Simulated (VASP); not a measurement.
A run of VASP 6.6.1:

Contents of POSCAR:

```
CsCl
1.0
    4.0554563000      0.0000000000      0.0000000000
    0.0000000000      4.0554563000      0.0000000000
    0.0000000000      0.0000000000      4.0554563000
Cs Cl
1 1
Direct
    0.0000000000      0.0000000000      0.0000000000
    0.5000000000      0.5000000000      0.5000000000
```

INCAR.step1

```
PREC     = Accurate       # precision mode
ENCUT    = 500            # plane-wave cutoff, eV
ISMEAR   = -1             # smearing method
SIGMA    = 0.02           # smearing width, eV
LREAL    = F              # projectors in reciprocal space
LASPH    = T              # aspherical terms in the spheres
NELM     = 120            # most SCF steps
GGA      = PE             # functional
ALGO     = Normal         # electronic algorithm
EDIFF    = 1E-5           # SCF threshold, eV
LWAVE    = T              # write WAVECAR
LCHARG   = F              # write CHGCAR
GGA_COMPAT= F            
IBRION   = 2              # ionic algorithm
EDIFFG   = -0.01          # ionic threshold
NELMIN   = 4            
NSW      = 100            # ionic steps
```

Contents of INCAR.step2:

```
PREC     = Accurate       # precision mode
ENCUT    = 500            # plane-wave cutoff, eV
EDIFF    = 1E-7           # SCF threshold, eV
ISMEAR   = -1             # smearing method
SIGMA    = 0.02           # smearing width, eV
LREAL    = F              # projectors in reciprocal space
LASPH    = T              # aspherical terms in the spheres
NELM     = 120            # most SCF steps
ALGO     = Normal         # electronic algorithm
ISIF     = 2              # what is computed and relaxed
LWAVE    = F              # write WAVECAR
LCHARG   = F              # write CHGCAR
METAGGA  = R2SCAN         # meta-GGA
LMIXTAU  = T            
IBRION   = 2              # ionic algorithm
NSW      = 50             # ionic steps
EDIFFG   = -0.01          # ionic threshold
ISTART   = 1            
GGA_COMPAT= F            
NELMIN   = 4
```

Contents of KPOINTS:

```
Automatic mesh
0
Gamma
  8 8 8
```

Potentials or basis: VASP PAW PBE potentials, release 64 (Cs_sv, Cl).

The run is started by

```bash
$ cat potpaw_PBE.64/Cs_sv/POTCAR potpaw_PBE.64/Cl/POTCAR > POTCAR
$ cp INCAR.step1 INCAR
$ mpirun -np 1 vasp_std > vasp.out
$ cp INCAR.step2 INCAR
$ mpirun -np 1 vasp_std > vasp.out
```

Hardware: 1 thread of AMD EPYC 9R45 96-Core Processor (Zen 5) (shared host).

Q: Estimate the wall time of this run.

A: Run time: 51 s on 1 thread of AMD EPYC 9R45 96-Core Processor (Zen 5), with other jobs on the host, peak memory 0.15 GiB. Counts: k points 35, ion steps 1.
